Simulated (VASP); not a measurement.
Wanted: the native input for a VASP 6.6.1 run.

```
Task                   : single point
Functional             : PBE
Potentials or basis    : VASP PAW PBE potentials, release 64 (Ga_d, S)
Cutoff                 : 500 eV
k mesh                 : 4 × 4 × 4
Occupations            : gaussian, width 0.2 eV
Spin                   : no spin polarisation
Dipole correction      : no
Further INCAR settings : ALGO = Normal; EDIFF = 1e-06; NBANDS = 30
```

The structure of GaS5 lies in POSCAR:

```
GaS5
1.0
   -3.1551349337      3.1551349337      3.2893602865
    3.1551349337     -3.1551349337      3.2893602865
    3.1551349337      3.1551349337     -3.2893602865
Ga S
1 5
Direct
    0.0000000000      0.0000000000      0.0000000000
    0.6063768389      0.8764480961      0.4828249349
    0.5000000000      0.5000000000      0.0000000000
    0.3936231611      0.1235519039      0.5171750651
    0.8764480961      0.3936231611      0.2700712572
    0.1235519039      0.6063768389      0.7299287428
```

The cell was generated, and may not be a known phase.

One way to write it, as run:

INCAR

```
PREC     = Accurate       # precision mode
ENCUT    = 500            # plane-wave cutoff, eV
EDIFF    = 1E-6           # SCF threshold, eV
ISMEAR   = 0              # smearing method
SIGMA    = 0.2            # smearing width, eV
LREAL    = F              # projectors in reciprocal space
LASPH    = T              # aspherical terms in the spheres
NELM     = 120            # most SCF steps
ALGO     = Normal         # electronic algorithm
ISIF     = 2              # what is computed and relaxed
LWAVE    = F              # write WAVECAR
LCHARG   = F              # write CHGCAR
GGA      = PE             # functional
NBANDS   = 30             # bands
GGA_COMPAT= F
```

KPOINTS

```
Automatic mesh
0
Gamma
  4 4 4
```

Potentials or basis: VASP PAW PBE potentials, release 64 (Ga_d, S).

The run is started by

```sh
$ cat potpaw_PBE.64/Ga_d/POTCAR potpaw_PBE.64/S/POTCAR > POTCAR
$ mpirun -np 1 vasp_std > vasp.out
```

Results of the run:

- Pressure: -0.1 GPa
- Largest force: 0.113 eV/Å
- Band gap on the k mesh: zero (an odd number of electrons rules out a gap without spin polarisation)

Caveat: an odd number of electrons without spin polarisation forces a metal; a magnetic or distorted state may lie lower.

Run time: 68 s on 1 thread of Intel Xeon 8481C (shared host), peak memory 0.24 GiB.
